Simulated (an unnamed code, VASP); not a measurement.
Two plane-wave programs on Ge

```
Ge
1.0
     0.00000    2.81071    2.81071
     2.81071    0.00000    2.81071
     2.81071    2.81071    0.00000
Ge
2
Cartesian
  2.8107 2.8107 2.8107
  4.2161 4.2161 4.2161
```

Alike in both runs: task single point; functional LDA; k mesh 14 × 14 × 14; occupations gaussian, width 0.15 eV; no spin polarisation.

|  | VASP | unnamed code |
| --- | --- | --- |
| version | VASP 6.6.1 | unnamed code |
| potentials or method | VASP PAW LDA potentials, release 64 (Ge_d) | scalar-relativistic, plane waves, PAW |
| plane-wave cutoff (eV) | 520 | 420 |
| valence electrons in the cell | 28 | 28 |

```tsv
	VASP	unnamed code	unnamed code less VASP
gap on the k mesh at the Fermi level (eV)	none	none	-
pressure (GPa)	0.3	0.0	-0.25
```

The unnamed code warns that its potentials were made for another functional, while VASP's fit it. LDA's correlation is that of Perdew and Zunger in VASP and of Perdew and Wang (1992) in the unnamed code. A gap of «none» marks a metal or a gap that the smearing closes.

Time and hardware:

|  | VASP | unnamed code |
| --- | --- | --- |
| wall time | not given | 1.4 s |
| run on | 1 core | 1 thread |
| processor | Intel Xeon 8259CL | AMD EPYC 9R45 (Zen 5) |
| launch command | `mpirun -np 1 vasp_std > vasp.out` | `dft run input.yaml --threads 1 --pin off --max-ram 2048MiB --backend cpu --events-out ev --progress --plain --runs-dir out` |

Each run was timed once on a host shared with other jobs, which can slow it. A time includes anything else that the run computed. The unnamed code was a development build. These times show the scale of the cost.
